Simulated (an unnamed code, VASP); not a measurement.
## Au in VASP and in the unnamed code

File INCAR:

```
PREC = Accurate ; ENCUT = 500
EDIFF = 1E-6 ; ISMEAR = -4
SIGMA = 0.1 ; LREAL = F
LASPH = T ; NELM = 120
ALGO = Normal ; ISIF = 2
LWAVE = F ; LCHARG = F
GGA = PE ; NBANDS = 30
GGA_COMPAT = F
```

The input KPOINTS:

```
regular mesh
0
Gamma
  18 18 6
```

The input POSCAR:

```
Au
1.0
    2.9316445972      0.0000000000      0.0000000000
   -1.4658222986      2.5388786960      0.0000000000
    0.0000000000      0.0000000000      9.6633781677
Au
4
Direct
    0.0000000000      0.0000000000      0.0000000000
    0.0000000000      0.0000000000      0.5000000000
    0.3333333333      0.6666666667      0.2500000000
    0.6666666667      0.3333333333      0.7500000000
```

Input for the unnamed code:

```yaml
crystal:
  lattice:
    - [2.9316445972, 0.0, 0.0]
    - [-1.4658222986, 2.538878696, 0.0]
    - [0.0, 0.0, 9.6633781677]
  atoms:
    - { symbol: Au, position: [0.0, 0.0, 0.0] }
    - { symbol: Au, position: [0.0, 0.0, 0.5] }
    - { symbol: Au, position: [0.3333333333, 0.6666666667, 0.25] }
    - { symbol: Au, position: [0.6666666667, 0.3333333333, 0.75] }
basis:
  ecutwfc: 420
kpoints:
  mp_grid: { grid: [18, 18, 6] }
hamiltonian:
  xc: pbe
scf:
  occupations: { method: tetrahedron_uncorrected }
output:
  forces: true
  eigenvalues: true
  stress: true
```

Alike in both runs: task single point; functional PBE; k mesh 18 × 18 × 6; no spin polarisation.

|  | VASP | unnamed code |
| --- | --- | --- |
| version | VASP 6.6.1 | unnamed code |
| potentials or method | VASP PAW PBE potentials, release 64 (Au) | scalar-relativistic, plane waves, PAW |
| plane-wave cutoff (eV) | 500 | 420 |
| occupations | tetrahedron | tetrahedron-uncorrected |
| valence electrons in the cell | 44 | 76 |

The unnamed code gave:

- gap on the k mesh at the Fermi level (eV): none
- pressure (GPa): 0.1
- traceless stress, the component that is largest in VASP (GPa): 0.14

Q: What did VASP give for the same quantities?

A: gap on the k mesh at the Fermi level (eV): none; pressure (GPa): -0.2; traceless stress, the component that is largest in VASP (GPa): 0.14.

A gap of «none» marks a metal or a gap that the smearing closes. VASP's potentials hold 44 valence electrons a cell and the unnamed code's 76, so a difference there can come from the potentials and not from the codes. The unnamed code's warnings: band table not solved further.

Spin-orbit coupling is off throughout.

Time and hardware:

|  | VASP | unnamed code |
| --- | --- | --- |
| wall time | not given | 24 s |
| run on | 1 core | 1 thread |
| processor | virtual AMD Turin | Arm Neoverse V1 |
| launch command | `mpirun -np 1 vasp_std > vasp.out` | `dft run input.yaml --threads 1 --pin off --max-ram 2560MiB --backend cpu --events-out ev --progress --plain --runs-dir out` |

Each time is that of a single run on a shared host, so it is rough. A run may also have computed things that aren't shown. The unnamed code was a development build. These times show the scale of the cost.
